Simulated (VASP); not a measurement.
Write the native input for VASP 6.6.1 that does the following.

```yaml
Task: relaxation of cell and atoms
Functional: PBE
Potentials_or_basis: VASP PAW PBE potentials, release 64 (Mn_pv, O)
Cutoff: 600 eV
k_mesh: 6 × 6 × 4
Occupations: gaussian, width 0.1 eV
Spin: collinear spin, ferromagnetic start
Starting_moments: "[4.0, 4.0, 4.0, 0.0, 0.0, 0.0] μB"
Dipole_correction: no
Further_INCAR_settings: ALGO = Fast; EDIFF = 1e-06; IBRION = 2; EDIFFG = -0.04; NSW = 90; ISIF = 3
```

The structure of MnO lies in POSCAR:

```
MnO
1.0
    2.8166731900      0.0000000000      0.0000000000
    0.0000000000      3.1793724300      0.0000000000
    0.0000000000      0.0000000000      7.3459873500
Mn O
3 3
Direct
    0.5000000000      0.5000000000      0.1780484600
    0.5000000000      0.5000000000      0.8219515400
    0.0000000000      0.0000000000      0.5000000000
    0.5000000000      0.0000000000      0.3219515400
    0.0000000000      0.5000000000      0.0000000000
    0.5000000000      0.0000000000      0.6780484600
```

The cell was generated, and may not be a known phase.

The input as run:

INCAR

```
PREC = Accurate
ENCUT = 600
EDIFF = 1E-6
ISMEAR = 0
SIGMA = 0.1
LREAL = F
LASPH = T
NELM = 150
ALGO = Fast
ISIF = 3
LWAVE = F
LCHARG = F
ISPIN = 2
MAGMOM = 4 4 4 0 0 0
LORBIT = 11
LMAXMIX = 4
GGA = PE
IBRION = 2
NSW = 90
EDIFFG = -0.04
```

KPOINTS

```
regular mesh
0
Gamma
  6 6 4
```

Potentials or basis: VASP PAW PBE potentials, release 64 (Mn_pv, O).

Command:

```console
$ cat potpaw_PBE.64/Mn_pv/POTCAR potpaw_PBE.64/O/POTCAR > POTCAR
$ mpirun -np 1 vasp_std > vasp.out
```

Results of the run:

| Quantity | Value |
| --- | --- |
| Relaxed volume | 13.08 Å³/atom |
| Relaxed cell | a = 2.944 Å, b = 3.653 Å, c = 7.301 Å, α = 90.00°, β = 90.00°, γ = 90.00° |
| Space group after relaxing (to 0.1 Å) | Pmmm (No. 47) |
| Energy gained by relaxing | 146.5 meV/atom |
| Ionic steps | 16 |
| Pressure after relaxing | 0.1 GPa |
| Largest force after relaxing | 0.028 eV/Å |
| Net moment | 12.50 μB per cell |
| Site moments | Mn +4.16, +3.28 (each value once); O +0.07, +0.18 (each value once) μB |
| Valence electrons inside the program's atomic spheres | Mn 11.42, 11.57 (each value once); O 5.03, 4.99 (each value once) |

Caveat: the k points lie up to 0.36 Å⁻¹ apart in the final cell; the volume moved by over 15 % at a fixed basis, so the end points are rough; the run started ferromagnetic, and an antiferromagnetic order may lie lower in energy.

Run time: 62 min on 1 thread of Oxide Virtual Turin-like Processor, with other jobs on the host, peak memory 0.34 GiB.
